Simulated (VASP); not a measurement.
# KF (Fm-3m) in VASP: further runs

KF is run at these levels: r2SCAN; tasks: single point.

All numbers are computed with VASP 6.6.1; they aren't measurements. Logs are shortened: lines on timing, memory, paths and dates and some standing lists are left out, and cuts for length are marked.

### Step 1. The cell of the first run

The structure is cubic, space group Fm-3m (No. 225). The conventional cell has a = 5.318 Å, b = 5.318 Å, c = 5.318 Å, α = 90.00°, β = 90.00°, γ = 90.00°. Within 3.5 Å of K (site symmetry m-3m) lie 6 F at 2.66 Å. Within 3.5 Å of F (site symmetry m-3m) lie 6 K at 2.66 Å.

### Step 2. Single point, r2SCAN

File POSCAR:

```
KF
1.0
    0.0000000000      2.6589605635      2.6589605635
    2.6589605635      0.0000000000      2.6589605635
    2.6589605635      2.6589605635      0.0000000000
K F
1 1
Direct
    0.0000000000      0.0000000000      0.0000000000
    0.5000000000      0.5000000000      0.5000000000
```

File INCAR.step1:

```
ALGO     = Normal         # electronic algorithm
EDIFF    = 1E-5           # SCF threshold, eV
ENCUT    = 660            # plane-wave cutoff, eV
GGA      = PE             # functional
GGA_COMPAT= False        
ISMEAR   = 0              # smearing method
LASPH    = True           # aspherical terms in the spheres
LCHARG   = False          # write CHGCAR
LREAL    = False          # projectors in reciprocal space
LWAVE    = True           # write WAVECAR
NBANDS   = 15             # bands
NELM     = 120            # most SCF steps
PREC     = Accurate       # precision mode
SIGMA    = 0.01           # smearing width, eV
```

File INCAR.step2:

```
ALGO     = Normal         # electronic algorithm
EDIFF    = 1E-6           # SCF threshold, eV
ENCUT    = 660            # plane-wave cutoff, eV
GGA_COMPAT= False        
ISIF     = 2              # what is computed and relaxed
ISMEAR   = 0              # smearing method
ISTART   = 1            
LASPH    = True           # aspherical terms in the spheres
LCHARG   = False          # write CHGCAR
LMIXTAU  = True         
LREAL    = False          # projectors in reciprocal space
LWAVE    = False          # write WAVECAR
METAGGA  = R2SCAN         # meta-GGA
NBANDS   = 15             # bands
NELM     = 120            # most SCF steps
PREC     = Accurate       # precision mode
SIGMA    = 0.01           # smearing width, eV
```

File KPOINTS:

```
k-points
0
Gamma
  6 6 6
```

Potentials or basis: VASP PAW PBE potentials, release 64 (K_sv, F).

Run with:

```
cat potpaw_PBE.64/K_sv/POTCAR potpaw_PBE.64/F/POTCAR > POTCAR
cp INCAR.step1 INCAR
mpirun -np 1 vasp_std > vasp.out
cp INCAR.step2 INCAR
mpirun -np 1 vasp_std > vasp.out
```

OUTCAR:

```text
EDIFF = 1E-6
   ENCUT = 660
   ISIF = 2
   ISMEAR = 0
   ISTART = 1
   LASPH = True
   LREAL = False
   METAGGA = R2SCAN
   NELM = 120
   PREC = Accurate

 ion  position               nearest neighbor table
   1  0.000  0.000  0.000-   2 2.66   2 2.66   2 2.66   2 2.66   2 2.66   2 2.66
   2  0.500  0.500  0.500-   1 2.66   1 2.66   1 2.66   1 2.66   1 2.66   1 2.66

  LATTYP: Found a face centered cubic cell.
 ALAT       =     5.3179211270

  Lattice vectors:

 A1 = (   0.0000000000,   2.6589605635,   2.6589605635)
 A2 = (   2.6589605635,   0.0000000000,   2.6589605635)
 A3 = (   2.6589605635,   2.6589605635,   0.0000000000)

Analysis of symmetry for initial positions (statically):
=====================================================================
 Subroutine PRICEL returns:
 Original cell was already a primitive cell.

 Routine SETGRP: Setting up the symmetry group for a
 face centered cubic supercell.

 Subroutine GETGRP returns: Found 48 space group operations
 (whereof 48 operations were pure point group operations)
 out of a pool of 48 trial point group operations.

The static configuration has the point symmetry O_h .

Analysis of symmetry for dynamics (positions and initial velocities):
=====================================================================
 Subroutine PRICEL returns:
 Original cell was already a primitive cell.

 Routine SETGRP: Setting up the symmetry group for a
 face centered cubic supercell.

 Subroutine GETGRP returns: Found 48 space group operations
 (whereof 48 operations were pure point group operations)
 out of a pool of 48 trial point group operations.

The dynamic configuration has the point symmetry O_h .

 Subroutine INISYM returns: Found 48 space group operations
 (whereof 48 operations are pure point group operations),
 and found     1 'primitive' translations

----------------------------------------------------------------------------------------

                                     Primitive cell

  volume of cell :      37.5981

  direct lattice vectors                    reciprocal lattice vectors
     0.000000000  2.658960563  2.658960563    -0.188043406  0.188043406  0.188043406
     2.658960563  0.000000000  2.658960563     0.188043406 -0.188043406  0.188043406
     2.658960563  2.658960563  0.000000000     0.188043406  0.188043406 -0.188043406

  length of vectors
     3.760338091  3.760338091  3.760338091     0.325700733  0.325700733  0.325700733

  position of ions in fractional coordinates (direct lattice)
     0.000000000  0.000000000  0.000000000
     0.500000000  0.500000000  0.500000000

  ion indices of the primitive-cell ions
   primitive index   ion index
                 1           1
                 2           2

----------------------------------------------------------------------------------------

 KPOINTS: k-points

Automatic generation of k-mesh.
 Grid dimensions read from file:
 generate k-points for:    6    6    6

 Generating k-lattice:

  Cartesian coordinates                     Fractional coordinates (reciprocal lattice)
    -0.031340568  0.031340568  0.031340568     0.166666667  0.000000000  0.000000000
     0.031340568 -0.031340568  0.031340568     0.000000000  0.166666667  0.000000000
     0.031340568  0.031340568 -0.031340568     0.000000000  0.000000000  0.166666667

  Length of vectors
     0.054283455  0.054283455  0.054283455

  Shift w.r.t. Gamma in fractional coordinates (k-lattice)
     0.000000000  0.000000000  0.000000000

 Subroutine IBZKPT returns following result:
 ===========================================

 Found     16 irreducible k-points:

 Following reciprocal coordinates:
            Coordinates               Weight
  0.000000  0.000000  0.000000      1.000000
  0.166667  0.000000  0.000000      8.000000
  0.333333  0.000000  0.000000      8.000000
  0.500000  0.000000  0.000000      4.000000
  0.166667  0.166667  0.000000      6.000000
  0.333333  0.166667  0.000000     24.000000
[... 8 lines left out ...]
 -0.333333  0.333333  0.166667     24.000000
 -0.333333  0.500000  0.166667     12.000000
   k-points           NKPTS =     16   k-points in BZ     NKDIM =     16   number of bands    NBANDS=     15
   number of dos      NEDOS =    301   number of ions     NIONS =      2
   total plane-waves  NPLWV =  32768
   dimension x,y,z NGX =    32 NGY =   32 NGZ =   32
   dimension x,y,z NGXF=    64 NGYF=   64 NGZF=   64
   ions per type =               1   1
   NGX,Y,Z   is equivalent  to a cutoff of  14.15, 14.15, 14.15 a.u.
   NGXF,Y,Z  is equivalent  to a cutoff of  28.29, 28.29, 28.29 a.u.
 SYSTEM =  unknown system
   PREC   = accura    normal or accurate (medium, high low for compatibility)
   ISTART =      1    job   : 0-new  1-cont  2-samecut
   ICHARG =      0    charge: 1-file 2-atom 10-const
   ISPIN  =      1    spin polarized calculation?
   LNONCOLLINEAR =      F non collinear calculations
   LSORBIT =      F    spin-orbit coupling
   LASPH  =      T    aspherical Exc in radial PAW
   ENCUT  =  660.0 eV  48.51 Ry    6.96 a.u.   7.88  7.88  7.88*2*pi/ulx,y,z
   NELM   =    120;   NELMIN=  2; NELMDL=  0     # of ELM steps
   EDIFF  = 0.1E-05   stopping-criterion for ELM
   LREAL  =      F    real-space projection
   EDIFFG = 0.1E-04   stopping-criterion for IOM
   NSW    =      0    number of steps for IOM
   IBRION =     -1    ionic relax: 0-MD 1-quasi-New 2-CG
   NFREE  =      0    steps in history (QN), initial steepest desc. (CG)
   ISIF   =      2    stress and relaxation
   ISYM   =      2    0-nonsym 1-usesym 2-fastsym
   POTIM  = 0.5000    time-step for ionic-motion
   TEBEG  =    0.0;   TEEND  =   0.0 temperature during run
   PSTRESS=    0.0 pullay stress
   NELECT =      16.0000    total number of electrons
   NUPDOWN=      -1.0000    fix difference up-down
   EMIN   =  10.00;   EMAX   =-10.00  energy-range for DOS
   EFERMI =   0.00;   METHOD = LEGACY
   ISMEAR =     0;   SIGMA  =   0.01  broadening in eV -4-tet -1-fermi 0-gaus
   EFERMI_NEDOS =   21; number of points for ismear=-14 and -15
   IALGO  =     38    algorithm
   IMIX   =      4    mixing-type and parameters
     AMIX     =   0.40;   BMIX     =  1.00
     AMIX_MAG =   1.60;   BMIX_MAG =  1.00
  volume/ion in A,a.u.               =      18.80       126.86
  Fermi-wavevector in a.u.,A,eV,Ry     =   1.231382  2.326975 20.630548  1.516303
  Thomas-Fermi vector in A             =   2.366194
   LORBIT       =      0    0 simple, 1 ext, 2 COOP (PROOUT), +10 PAW based schemes
   METAGGA = R2SCAN    functional components
   LHFCALC =     F    Hartree Fock is set to
   AEXX    =    0.0000 exact exchange contribution
   IVDW    =     0    specifies the selected vdW correction
   LEPSILON=     F    determine dielectric tensor
   LRPA    =     F    only Hartree local field effects (RPA)
 non-spin polarized calculation
 Gauss-broadening in eV      SIGMA  =   0.01
  energy-cutoff  :      660.00
  volume of cell :       37.60
 maximum number of plane-waves:      1464
   NGX = 15   NGY = 15   NGZ = 15

 number of electron      16.0000000 magnetization

 Free energy of the ion-electron system (eV)
  ---------------------------------------------------
  ext. energy  EPLUGINS =         0.00000000
  ---------------------------------------------------
  free energy    TOTEN  =       -14.97755251 eV

  energy without entropy =      -14.97755251  energy(sigma->0) =      -14.97755251

 E-fermi :  -3.2675     XC(G=0):  -8.9708

 val. band max:       -3.3171766925   @ k =   0.0000   0.0000   0.0000
 cond. band min:       3.5945681500   @ k =   0.0000   0.0000   0.0000
 fundamental gap:      6.9117448425
 Fermi energy:        -3.2675278480

 k-point     1 :       0.0000    0.0000    0.0000
  band No.  band energies     occupation
      1     -30.3948      2.00000
      2     -23.1136      2.00000
      3     -12.8700      2.00000
      4     -12.8700      2.00000
      5     -12.8700      2.00000
      6      -3.3172      2.00000
      7      -3.3172      2.00000
      8      -3.3172      2.00000
      9       3.5946      0.00000
     10       8.1800      0.00000
     11       8.1800      0.00000
     12       8.1800      0.00000
     13      10.0621      0.00000
     14      10.0621      0.00000
     15      13.9752      0.00000

 k-point     2 :       0.1667    0.0000    0.0000
  band No.  band energies     occupation
      1     -30.3697      2.00000
      2     -23.1367      2.00000
      3     -12.9414      2.00000
      4     -12.8791      2.00000
      5     -12.8791      2.00000
      6      -3.5421      2.00000
      7      -3.4064      2.00000
      8      -3.4064      2.00000
      9       4.3457      0.00000
     10       7.7201      0.00000
     11       8.5587      0.00000
     12       8.5588      0.00000
     13      10.3296      0.00000
     14      10.3296      0.00000
     15      15.3218      0.00000

 k-point     3 :       0.3333    0.0000    0.0000
  band No.  band energies     occupation
      1     -30.3188      2.00000
      2     -23.1834      2.00000
      3     -13.0825      2.00000
      4     -12.8970      2.00000
      5     -12.8970      2.00000
      6      -3.9263      2.00000
      7      -3.5800      2.00000
      8      -3.5800      2.00000
      9       5.8869      0.00000
     10       7.4755      0.00000
     11       9.3326      0.00000
     12       9.3327      0.00000
     13      11.1777      0.00000
     14      11.1777      0.00000
     15      15.5868      0.00000

 k-point     4 :       0.5000    0.0000    0.0000
  band No.  band energies     occupation
      1     -30.2930      2.00000
      2     -23.2072      2.00000
      3     -13.1522      2.00000
      4     -12.9058      2.00000
      5     -12.9058      2.00000
      6      -4.0959      2.00000
      7      -3.6644      2.00000
      8      -3.6644      2.00000
      9       6.4255      0.00000
     10       8.0432      0.00000
     11       9.6803      0.00000
     12       9.6803      0.00000
     13      12.0685      0.00000
     14      12.0685      0.00000
     15      14.1049      0.00000
[... 163 lines left out ...]
 k-point    14 :       0.5000    0.3333    0.1667
  band No.  band energies     occupation
      1     -30.2904      2.00000
      2     -23.1712      2.00000
      3     -13.1725      2.00000
      4     -13.1150      2.00000
      5     -12.9519      2.00000
      6      -3.8034      2.00000
      7      -3.5852      2.00000
      8      -3.4223      2.00000
      9       6.5907      0.00000
     10       6.8513      0.00000
     11       9.3425      0.00000
     12      10.5384      0.00000
     13      11.0370      0.00000
     14      12.2141      0.00000
     15      14.2634      0.00000

 k-point    15 :      -0.3333    0.3333    0.1667
  band No.  band energies     occupation
      1     -30.2748      2.00000
      2     -23.1742      2.00000
      3     -13.2321      2.00000
      4     -13.1812      2.00000
      5     -12.9531      2.00000
      6      -3.7862      2.00000
      7      -3.5397      2.00000
      8      -3.5180      2.00000
      9       6.9092      0.00000
     10       7.2528      0.00000
     11       9.1355      0.00000
     12      10.8791      0.00000
     13      11.5497      0.00000
     14      12.9487      0.00000
     15      13.2629      0.00000

 k-point    16 :      -0.3333    0.5000    0.1667
  band No.  band energies     occupation
      1     -30.2696      2.00000
      2     -23.1570      2.00000
      3     -13.3573      2.00000
      4     -13.1784      2.00000
      5     -12.9911      2.00000
      6      -3.6314      2.00000
      7      -3.4977      2.00000
      8      -3.4269      2.00000
      9       6.2380      0.00000
     10       7.9966      0.00000
     11       8.6438      0.00000
     12      11.3081      0.00000
     13      11.9111      0.00000
     14      13.0434      0.00000
     15      13.0710      0.00000

------------------------ aborting loop because EDIFF is reached ----------------------------------------

  FORCE on cell =-STRESS in cart. coord.  units (eV):
  Direction    XX          YY          ZZ          XY          YZ          ZX
  --------------------------------------------------------------------------------------
  -------------------------------------------------------------------------------------
  Total       -0.0127088     -0.0127088     -0.0127088      0.0000000      0.0000000      0.0000000
  in kB       -0.5415626     -0.5415626     -0.5415626      0.0000000      0.0000000      0.0000000
  external PRESSURE =      -0.5415626 kB  Pullay stress =       0.0000000 kB

 VOLUME and BASIS-vectors are now :
 -----------------------------------------------------------------------------
  energy-cutoff  :      660.00
  volume of cell :       37.60
      direct lattice vectors                 reciprocal lattice vectors
     0.000000000  2.658960563  2.658960563    -0.188043406  0.188043406  0.188043406
     2.658960563  0.000000000  2.658960563     0.188043406 -0.188043406  0.188043406
     2.658960563  2.658960563  0.000000000     0.188043406  0.188043406 -0.188043406

 POSITION                                       TOTAL-FORCE (eV/Angst)
 -----------------------------------------------------------------------------------
      0.00000      0.00000      0.00000         0.000000      0.000000      0.000000
      2.65896      2.65896      2.65896        -0.000000     -0.000000     -0.000000
 -----------------------------------------------------------------------------------
    total drift:                                0.000000     -0.000000      0.000000

  FREE ENERGIE OF THE ION-ELECTRON SYSTEM (eV)
  ---------------------------------------------------
  free  energy   TOTEN  =       -14.9775525126 eV

  energy  without entropy=      -14.9775525126  energy(sigma->0) =      -14.97755251
```

It took 37 s on 1 thread of Intel Xeon (Emerald Rapids), shared host; peak memory 0.19 GiB.

Results:

* Free energy: -14.9776 eV
* Pressure: -0.1 GPa
* Band gap on the k mesh: 6.91 eV

Levels at points of the mesh, in eV from the valence-band top:
```tsv
k point	band 4	band 5	band 6	band 7	band 8	band 9	band 10	band 11	band 12	band 13
(0.00, 0.00, 0.00)	-9.55	-9.55	0.00	0.00	0.00	6.91	11.50	11.50	11.50	13.38
(0.50, 0.00, 0.00)	-9.59	-9.59	-0.78	-0.35	-0.35	9.74	11.36	13.00	13.00	15.39
(0.50, 0.50, 0.00)	-9.77	-9.77	-0.20	-0.05	-0.05	8.78	11.31	12.55	14.71	15.22
```

Caveat: the PAW data sets were made with another functional, which shifts forces and pressure a little.

### Step 3. Single point, r2SCAN

POSCAR is that of step 2.

File INCAR.step1:

```
SYSTEM = KF
PREC = Accurate ; ENCUT = 660
ISMEAR = 0 ; SIGMA = 0.01
LREAL = .FALSE. ; LASPH = .TRUE.
NELM = 120 ; NBANDS = 15
GGA = PE ; ALGO = Normal
EDIFF = 1E-5 ; LWAVE = .TRUE.
LCHARG = .FALSE. ; GGA_COMPAT = .FALSE.
```

File INCAR.step2:

```
SYSTEM = KF
PREC = Accurate ; ENCUT = 660
EDIFF = 1E-6 ; ISMEAR = 0
SIGMA = 0.01 ; LREAL = .FALSE.
LASPH = .TRUE. ; NELM = 120
ALGO = Normal ; ISIF = 2
LWAVE = .FALSE. ; LCHARG = .FALSE.
METAGGA = R2SCAN ; LMIXTAU = .TRUE.
NBANDS = 15 ; ISTART = 1
GGA_COMPAT = .FALSE.
```

File KPOINTS:

```
Automatic mesh
0
G
  6 6 6
  0 0 0
```

Potentials or basis: VASP PAW PBE potentials, release 64 (K_sv, F).

Run with:

```
cat potpaw_PBE.64/K_sv/POTCAR potpaw_PBE.64/F/POTCAR > POTCAR
cp INCAR.step1 INCAR
mpirun -np 1 vasp_std > vasp.out
cp INCAR.step2 INCAR
mpirun -np 1 vasp_std > vasp.out
```

OUTCAR:

```text
SYSTEM = KF
   PREC = Accurate
   ENCUT = 660
   EDIFF = 1E-6
   ISMEAR = 0
   LREAL = .FALSE.
   LASPH = .TRUE.
   NELM = 120
   ISIF = 2
   METAGGA = R2SCAN
   ISTART = 1

 ion  position               nearest neighbor table
   1  0.000  0.000  0.000-   2 2.66   2 2.66   2 2.66   2 2.66   2 2.66   2 2.66
   2  0.500  0.500  0.500-   1 2.66   1 2.66   1 2.66   1 2.66   1 2.66   1 2.66

  LATTYP: Found a face centered cubic cell.
 ALAT       =     5.3179211270

  Lattice vectors:

[... 465 lines left out ...]

  FORCE on cell =-STRESS in cart. coord.  units (eV):
  Direction    XX          YY          ZZ          XY          YZ          ZX
  --------------------------------------------------------------------------------------
  -------------------------------------------------------------------------------------
  Total       -0.0127088     -0.0127088     -0.0127088      0.0000000      0.0000000      0.0000000
  in kB       -0.5415626     -0.5415626     -0.5415626      0.0000000      0.0000000      0.0000000
  external PRESSURE =      -0.5415626 kB  Pullay stress =       0.0000000 kB

 VOLUME and BASIS-vectors are now :
 -----------------------------------------------------------------------------
  energy-cutoff  :      660.00
  volume of cell :       37.60
      direct lattice vectors                 reciprocal lattice vectors
     0.000000000  2.658960563  2.658960563    -0.188043406  0.188043406  0.188043406
     2.658960563  0.000000000  2.658960563     0.188043406 -0.188043406  0.188043406
     2.658960563  2.658960563  0.000000000     0.188043406  0.188043406 -0.188043406

 POSITION                                       TOTAL-FORCE (eV/Angst)
 -----------------------------------------------------------------------------------
      0.00000      0.00000      0.00000         0.000000      0.000000      0.000000
      2.65896      2.65896      2.65896        -0.000000     -0.000000     -0.000000
 -----------------------------------------------------------------------------------
    total drift:                                0.000000     -0.000000      0.000000

  FREE ENERGIE OF THE ION-ELECTRON SYSTEM (eV)
  ---------------------------------------------------
  free  energy   TOTEN  =       -14.9775525126 eV

  energy  without entropy=      -14.9775525126  energy(sigma->0) =      -14.97755251
```

Run time: 39 s. Hardware: 1 thread of Intel Xeon 8481C, shared host; peak memory 0.19 GiB.

What came out:

```yaml
Free_energy: -14.9776 eV
Pressure: -0.1 GPa
Band_gap_on_the_k_mesh: 6.91 eV
```

Caveat: the PAW data sets were made with another functional, which shifts forces and pressure a little.
